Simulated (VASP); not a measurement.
# Cd3Se2S (I-4m2) in VASP: single point with PBE

Aim: the single point of Cd3Se2S with PBE.

Program: VASP 6.6.1. These are calculated values, not measurements. Logs are shortened: lines on timing, memory, paths and dates and some standing lists are left out, and cuts for length are marked.

**1. The cell of the first run**

It takes space group I-4m2 (No. 119, tetragonal). Conventional cell: a = 4.319 Å, b = 4.319 Å, c = 18.300 Å, α = 90.00°, β = 90.00°, γ = 90.00°. Within 3.4 Å of Cd (site symmetry 2mm) lie 2 S at 2.59 Å and 2 Se at 2.67 Å. Cd (site symmetry -4m2) has 4 Se at 2.67 Å within 3.5 Å. Within 3.5 Å of Se (site symmetry 2mm) lie 4 Cd at 2.67 Å. Within 3.4 Å of S (site symmetry -4m2) lie 4 Cd at 2.59 Å.

**2. Single point, PBE**

INCAR reads:

```
ALGO     = Normal         # electronic algorithm
EDIFF    = 1E-6           # SCF threshold, eV
ENCUT    = 520            # plane-wave cutoff, eV
GGA      = PE             # functional
ISIF     = 2              # what is computed and relaxed
ISMEAR   = 0              # smearing method
LASPH    = T              # aspherical terms in the spheres
LCHARG   = F              # write CHGCAR
LREAL    = F              # projectors in reciprocal space
LWAVE    = F              # write WAVECAR
NBANDS   = 36             # bands
NELM     = 80             # most SCF steps
PREC     = Accurate       # precision mode
SIGMA    = 0.02           # smearing width, eV
```

KPOINTS reads:

```
k-points
0
Gamma
  10 10 10
```

POSCAR reads:

```
Cd3Se2S
1.0
   -2.1594171248      2.1594171248      9.1497863283
    2.1594171248     -2.1594171248      9.1497863283
    2.1594171248      2.1594171248     -9.1497863283
Cd Se S
3 2 1
Direct
    0.8278373018      0.8278373018      0.0000000000
    0.5000000000      0.5000000000      0.0000000000
    0.1721626982      0.1721626982      0.0000000000
    0.4138597682      0.9138597682      0.5000000000
    0.0861402318      0.5861402318      0.5000000000
    0.7500000000      0.2500000000      0.5000000000
```

Potentials or basis: VASP PAW PBE potentials, release 64 (Cd, Se, S).

Started as:

```console
> cat potpaw_PBE.64/Cd/POTCAR potpaw_PBE.64/Se/POTCAR potpaw_PBE.64/S/POTCAR > POTCAR
> mpirun -np 1 vasp_std > vasp.out
```

OUTCAR:

```text
EDIFF = 1E-6
   ENCUT = 520
   GGA = PE
   ISIF = 2
   ISMEAR = 0
   LASPH = T
   LREAL = F
   NELM = 80
   PREC = Accurate

 ion  position               nearest neighbor table
   1  0.828  0.828  0.000-   6 2.59   6 2.59   4 2.67   4 2.67
   2  0.500  0.500  0.000-   5 2.67   4 2.67   5 2.67   4 2.67
   3  0.172  0.172  0.000-   6 2.59   6 2.59   5 2.67   5 2.67
   4  0.414  0.914  0.500-   1 2.67   1 2.67   2 2.67   2 2.67
   5  0.086  0.586  0.500-   3 2.67   3 2.67   2 2.67   2 2.67
   6  0.750  0.250  0.500-   1 2.59   3 2.59   1 2.59   3 2.59

  LATTYP: Found a body centered tetragonal cell.
 ALAT       =     4.3188342496
 C/A-ratio  =     4.2371555839

  Lattice vectors:

 A1 = (  -2.1594171248,   2.1594171248,   9.1497863283)
 A2 = (   2.1594171248,  -2.1594171248,   9.1497863283)
 A3 = (   2.1594171248,   2.1594171248,  -9.1497863283)

Analysis of symmetry for initial positions (statically):
=====================================================================
 Subroutine PRICEL returns:
 Original cell was already a primitive cell.

 Routine SETGRP: Setting up the symmetry group for a
 body centered tetragonal supercell.

 Subroutine GETGRP returns: Found  8 space group operations
 (whereof  8 operations were pure point group operations)
 out of a pool of 16 trial point group operations.

The static configuration has the point symmetry D_2d.

Analysis of symmetry for dynamics (positions and initial velocities):
=====================================================================
 Subroutine PRICEL returns:
 Original cell was already a primitive cell.

 Routine SETGRP: Setting up the symmetry group for a
 body centered tetragonal supercell.

 Subroutine GETGRP returns: Found  8 space group operations
 (whereof  8 operations were pure point group operations)
 out of a pool of 16 trial point group operations.

The dynamic configuration has the point symmetry D_2d.

 Subroutine INISYM returns: Found  8 space group operations
 (whereof  8 operations are pure point group operations),
 and found     1 'primitive' translations

----------------------------------------------------------------------------------------

                                     Primitive cell

  volume of cell :     170.6648

  direct lattice vectors                    reciprocal lattice vectors
    -2.159417125  2.159417125  9.149786328     0.000000000  0.231543964  0.054646085
     2.159417125 -2.159417125  9.149786328     0.231543964  0.000000000  0.054646085
     2.159417125  2.159417125 -9.149786328     0.231543964  0.231543964  0.000000000

  length of vectors
     9.645970894  9.645970894  9.645970894     0.237905027  0.237905027  0.327452614

  position of ions in fractional coordinates (direct lattice)
     0.827837302  0.827837302  0.000000000
     0.500000000  0.500000000  0.000000000
     0.172162698  0.172162698  0.000000000
     0.413859768  0.913859768  0.500000000
     0.086140232  0.586140232  0.500000000
     0.750000000  0.250000000  0.500000000

  ion indices of the primitive-cell ions
   primitive index   ion index
                 1           1
                 2           2
                 3           3
                 4           4
                 5           5
                 6           6

----------------------------------------------------------------------------------------

 KPOINTS: k-points

Automatic generation of k-mesh.
 Grid dimensions read from file:
 generate k-points for:   10   10   10

 Generating k-lattice:

  Cartesian coordinates                     Fractional coordinates (reciprocal lattice)
     0.000000000  0.023154396  0.005464608     0.100000000 -0.000000000  0.000000000
     0.023154396  0.000000000  0.005464608    -0.000000000  0.100000000  0.000000000
     0.023154396  0.023154396  0.000000000     0.000000000  0.000000000  0.100000000

  Length of vectors
     0.023790503  0.023790503  0.032745261

  Shift w.r.t. Gamma in fractional coordinates (k-lattice)
     0.000000000  0.000000000  0.000000000

 Subroutine IBZKPT returns following result:
 ===========================================

 Found    102 irreducible k-points:

 Following reciprocal coordinates:
            Coordinates               Weight
  0.000000  0.000000  0.000000      1.000000
  0.100000  0.000000 -0.000000      8.000000
  0.200000  0.000000 -0.000000      8.000000
  0.300000  0.000000  0.000000      8.000000
  0.400000  0.000000  0.000000      8.000000
  0.500000  0.000000 -0.000000      4.000000
[... 16 lines left out ...]
  0.300000  0.300000 -0.000000      8.000000
  0.400000  0.300000 -0.000000     16.000000
 [... further k-points ...]
   k-points           NKPTS =    102   k-points in BZ     NKDIM =    102   number of bands    NBANDS=     36
   number of dos      NEDOS =    301   number of ions     NIONS =      6
   total plane-waves  NPLWV = 373248
   dimension x,y,z NGX =    72 NGY =   72 NGZ =   72
   dimension x,y,z NGXF=   144 NGYF=  144 NGZF=  144
   ions per type =               3   2   1
   NGX,Y,Z   is equivalent  to a cutoff of  12.41, 12.41, 12.41 a.u.
   NGXF,Y,Z  is equivalent  to a cutoff of  24.82, 24.82, 24.82 a.u.
 SYSTEM =  unknown system
   PREC   = accura    normal or accurate (medium, high low for compatibility)
   ISTART =      0    job   : 0-new  1-cont  2-samecut
   ICHARG =      2    charge: 1-file 2-atom 10-const
   ISPIN  =      1    spin polarized calculation?
   LNONCOLLINEAR =      F non collinear calculations
   LSORBIT =      F    spin-orbit coupling
   LASPH  =      T    aspherical Exc in radial PAW
   ENCUT  =  520.0 eV  38.22 Ry    6.18 a.u.  17.94 17.94 17.94*2*pi/ulx,y,z
   NELM   =     80;   NELMIN=  2; NELMDL= -5     # of ELM steps
   EDIFF  = 0.1E-05   stopping-criterion for ELM
   LREAL  =      F    real-space projection
   EDIFFG = 0.1E-04   stopping-criterion for IOM
   NSW    =      0    number of steps for IOM
   IBRION =     -1    ionic relax: 0-MD 1-quasi-New 2-CG
   NFREE  =      0    steps in history (QN), initial steepest desc. (CG)
   ISIF   =      2    stress and relaxation
   ISYM   =      2    0-nonsym 1-usesym 2-fastsym
   POTIM  = 0.5000    time-step for ionic-motion
   TEBEG  =    0.0;   TEEND  =   0.0 temperature during run
   PSTRESS=    0.0 pullay stress
   NELECT =      54.0000    total number of electrons
   NUPDOWN=      -1.0000    fix difference up-down
   EMIN   =  10.00;   EMAX   =-10.00  energy-range for DOS
   EFERMI =   0.00;   METHOD = LEGACY
   ISMEAR =     0;   SIGMA  =   0.02  broadening in eV -4-tet -1-fermi 0-gaus
   EFERMI_NEDOS =   21; number of points for ismear=-14 and -15
   IALGO  =     38    algorithm
   IMIX   =      4    mixing-type and parameters
     AMIX     =   0.40;   BMIX     =  1.00
     AMIX_MAG =   1.60;   BMIX_MAG =  1.00
  volume/ion in A,a.u.               =      28.44       191.95
  Fermi-wavevector in a.u.,A,eV,Ry     =   1.115556  2.108095 16.931979  1.244465
  Thomas-Fermi vector in A             =   2.252162
   LORBIT       =      0    0 simple, 1 ext, 2 COOP (PROOUT), +10 PAW based schemes
   GGA     = PE    functional components
   LHFCALC =     F    Hartree Fock is set to
   AEXX    =    0.0000 exact exchange contribution
   IVDW    =     0    specifies the selected vdW correction
   LEPSILON=     F    determine dielectric tensor
   LRPA    =     F    only Hartree local field effects (RPA)
 non-spin polarized calculation
 Gauss-broadening in eV      SIGMA  =   0.02
  energy-cutoff  :      520.00
  volume of cell :      170.66
 maximum number of plane-waves:      4636
   NGX = 35   NGY = 35   NGZ = 35

 number of electron      54.0000002 magnetization

 Free energy of the ion-electron system (eV)
  ---------------------------------------------------
  ext. energy  EPLUGINS =         0.00000000
  ---------------------------------------------------
  free energy    TOTEN  =       -17.11825854 eV

  energy without entropy =      -17.11825854  energy(sigma->0) =      -17.11825854

 E-fermi :   0.8080     XC(G=0):  -8.7359

 val. band max:        0.6756185597   @ k =   0.0000   0.0000   0.0000
 cond. band min:       1.3050079491   @ k =   0.0000   0.0000   0.0000
 fundamental gap:      0.6293893894
 Fermi energy:         0.8080262787

 k-point     1 :       0.0000    0.0000    0.0000
  band No.  band energies     occupation
      1     -11.5855      2.00000
      2     -11.2725      2.00000
      3     -11.2090      2.00000
      4      -7.0611      2.00000
      5      -7.0611      2.00000
      6      -7.0564      2.00000
[... 28 lines left out ...]
     35       6.7896      0.00000
     36       8.6701      0.00000

 k-point     2 :       0.1000    0.0000   -0.0000
  band No.  band energies     occupation
      1     -11.5624      2.00000
      2     -11.2727      2.00000
      3     -11.1990      2.00000
      4      -7.0550      2.00000
      5      -7.0474      2.00000
      6      -7.0410      2.00000
[... 28 lines left out ...]
     35       6.9245      0.00000
     36       8.0723      0.00000

 k-point     3 :       0.2000    0.0000   -0.0000
  band No.  band energies     occupation
      1     -11.4991      2.00000
      2     -11.2687      2.00000
      3     -11.1797      2.00000
      4      -7.0381      2.00000
      5      -7.0218      2.00000
      6      -6.9821      2.00000
[... 28 lines left out ...]
     35       7.1877      0.00000
     36       7.5823      0.00000
[... 742 lines left out ...]
 k-point    23 :       0.3000    0.3000   -0.0000
  band No.  band energies     occupation
      1     -11.2777      2.00000
      2     -11.2176      2.00000
      3     -11.1238      2.00000
      4      -6.9460      2.00000
      5      -6.9376      2.00000
      6      -6.9253      2.00000
[... 28 lines left out ...]
     35       7.5519      0.00000
     36       7.8138      0.00000

 k-point    24 :       0.4000    0.3000   -0.0000
  band No.  band energies     occupation
      1     -11.2220      2.00000
      2     -11.1916      2.00000
      3     -11.1205      2.00000
      4      -6.9336      2.00000
      5      -6.9211      2.00000
      6      -6.9117      2.00000
[... 28 lines left out ...]
     35       7.6585      0.00000
     36       8.1609      0.00000

 [... further k-points ...]

------------------------ aborting loop because EDIFF is reached ----------------------------------------

  FORCE on cell =-STRESS in cart. coord.  units (eV):
  Direction    XX          YY          ZZ          XY          YZ          ZX
  --------------------------------------------------------------------------------------
  -------------------------------------------------------------------------------------
  Total        0.2816755      0.2816755      0.2985024      0.0000000      0.0000000     -0.0000000
  in kB        2.6443299      2.6443299      2.8022981      0.0000000      0.0000000     -0.0000000
  external PRESSURE =       2.6969859 kB  Pullay stress =       0.0000000 kB

 VOLUME and BASIS-vectors are now :
 -----------------------------------------------------------------------------
  energy-cutoff  :      520.00
  volume of cell :      170.66
      direct lattice vectors                 reciprocal lattice vectors
    -2.159417125  2.159417125  9.149786328     0.000000000  0.231543964  0.054646085
     2.159417125 -2.159417125  9.149786328     0.231543964  0.000000000  0.054646085
     2.159417125  2.159417125 -9.149786328     0.231543964  0.231543964  0.000000000

 POSITION                                       TOTAL-FORCE (eV/Angst)
 -----------------------------------------------------------------------------------
      0.00000      0.00000     15.14907        -0.000000      0.000000      0.002985
      0.00000      0.00000      9.14979        -0.000000      0.000000     -0.000000
      0.00000      0.00000      3.15050        -0.000000      0.000000     -0.002985
      2.15942      0.00000      7.57346         0.000000     -0.000000      0.001916
      2.15942      0.00000      1.57633         0.000000     -0.000000     -0.001916
      0.00000      2.15942      4.57489        -0.000000      0.000000     -0.000000
 -----------------------------------------------------------------------------------
    total drift:                               -0.000001      0.000001      0.000000

  FREE ENERGIE OF THE ION-ELECTRON SYSTEM (eV)
  ---------------------------------------------------
  free  energy   TOTEN  =       -17.1182585381 eV

  energy  without entropy=      -17.1182585381  energy(sigma->0) =      -17.11825854
```

Wall time 56 min (1 thread of Intel Xeon 8259CL, shared host); peak memory 1.1 GiB.

What came out:

| Quantity | Value |
| --- | --- |
| Free energy | -17.1183 eV |
| Pressure | 0.3 GPa |
| Band gap on the k mesh | 0.63 eV |

Forces in eV/Å, atoms in the order of the input:
```
Cd   0.000  0.000  0.003
Cd   0.000  0.000  0.000
Cd   0.000  0.000 -0.003
Se   0.000  0.000  0.002
Se   0.000  0.000 -0.002
S    0.000  0.000  0.000
```

Levels at points of the mesh, in eV from the valence-band top:
| k point | band 24 | band 25 | band 26 | band 27 | band 28 | band 29 | band 30 | band 31 |
| --- | --- | --- | --- | --- | --- | --- | --- | --- |
| (0.00, 0.00, 0.00) | -1.18 | -0.04 | 0.00 | 0.00 | 0.63 | 3.55 | 3.61 | 3.88 |
| (0.50, 0.00, 0.00) | -1.06 | -0.71 | -0.55 | -0.54 | 2.48 | 3.35 | 3.43 | 5.81 |
| (0.50, 0.50, 0.00) | -1.96 | -1.91 | -1.70 | -1.67 | 3.31 | 3.85 | 4.44 | 4.48 |
| (0.50, 0.50, 0.50) | -0.64 | -0.64 | -0.37 | -0.37 | 2.35 | 2.43 | 3.34 | 3.83 |

Caveat: semilocal functionals underestimate gaps, and a narrow one can read as zero. A k mesh can miss the band edges.
